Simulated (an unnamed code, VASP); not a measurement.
SnC3 in VASP and in the unnamed code

Contents of POSCAR:

```
SnC3
1.0
    1.5669476886      0.9046776699      5.1713516458
   -1.5669476886      0.9046776699      5.1713516458
    0.0000000000     -1.8093553395      5.1713516458
C Sn
3 1
Direct
    1.0142625448      0.0142625448      0.0142625448
    0.4775486053      0.4775486053      0.4775486053
    0.3833323751      0.3833323751      0.3833323751
    0.8748564749      0.8748564749      0.8748564749
```

Contents of INCAR.step1:

```
PREC = Accurate
ENCUT = 520
ISMEAR = -1
SIGMA = 0.02
LREAL = F
LASPH = T
NELM = 60
NBANDS = 21
GGA = PE
ALGO = Normal
EDIFF = 1E-4
LWAVE = T
LCHARG = F
```

INCAR.step2

```
PREC = Accurate
ENCUT = 520
EDIFF = 1E-6
ISMEAR = -1
SIGMA = 0.02
LREAL = F
LASPH = T
NELM = 60
ALGO = Normal
ISIF = 2
LWAVE = F
LCHARG = T
METAGGA = R2SCAN
LMIXTAU = T
LELF = T
LVHAR = T
NBANDS = 21
ISTART = 1
```

Contents of KPOINTS:

```
Automatic mesh
0
Gamma
  10 10 10
```

Input for the unnamed code:

```yaml
crystal:
  lattice:
    - [1.5669476886, 0.9046776699, 5.1713516458]
    - [-1.5669476886, 0.9046776699, 5.1713516458]
    - [0.0, -1.8093553395, 5.1713516458]
  atoms:
    - { symbol: C, position: [1.0142625448, 0.0142625448, 0.0142625448] }
    - { symbol: C, position: [0.4775486053, 0.4775486053, 0.4775486053] }
    - { symbol: C, position: [0.3833323751, 0.3833323751, 0.3833323751] }
    - { symbol: Sn, position: [0.8748564749, 0.8748564749, 0.8748564749] }
kpoints:
  mp_grid: { grid: [10, 10, 10] }
  band_path:
    path:
      - [0.0, 0.0, 0.0]
      - [-0.5, -0.5, -0.5]
      - [-0.5, -0.1870693995, -0.8129306005]
      - [-0.1870693995, 0.1870693995, -0.5]
      - [0.0, 0.0, -0.5]
      - [0.0, 0.3435346997, -0.3435346997]
      - [-0.3435346997, 0.0, -0.6564653003]
      - [-0.5, 0.0, -0.5]
      - [-0.05, -0.05, -0.05]
    npoints: 1
hamiltonian:
  xc: r2scan
scf:
  occupations: { method: fermi_dirac, width: 0.02 }
  n_extra_bands: 5
output:
  forces: true
  stress: true
  eigenvalues: true
```

Alike in both runs: task single point; functional r2SCAN; k mesh 10 × 10 × 10; occupations fermi-dirac, width 0.02 eV; no spin polarisation.

|  | VASP | unnamed code |
| --- | --- | --- |
| version | VASP 6.6.1 | unnamed code |
| potentials or method | VASP PAW PBE potentials, release 64 (C, Sn_d) | plane waves, PAW |
| plane-wave cutoff (eV) | 520 | 500 |
| valence electrons in the cell | 26 | 26 |

|  | VASP | unnamed code | unnamed code less VASP |
| --- | --- | --- | --- |
| pressure (GPa) | 0.4 | 0.0 | -0.41 |
| traceless stress, the component that is largest in VASP (GPa) | -0.06 | -0.04 | +0.020 |
| rms of the force components (eV/Å) | 0.016 | 0.005 | -0.0111 |

VASP's potentials were made for PBE, not for r2SCAN. Atom by atom the forces differ by 0.021 eV/Å (rms over components). With one functional, cell and mesh, what is left measures potentials, basis and numerics.

Cost of the runs:

- unnamed code: 12 s of wall time on 2 threads of an Arm Neoverse V2, started by `dft run input.yaml --threads 2 --pin off --max-ram 2211MiB --backend cpu --events-out ev --progress --plain --runs-dir out`.

Each run was timed once on a shared host, so it is rough. A time includes anything else that the run computed. The unnamed code was a development build. These times show the scale of the cost.
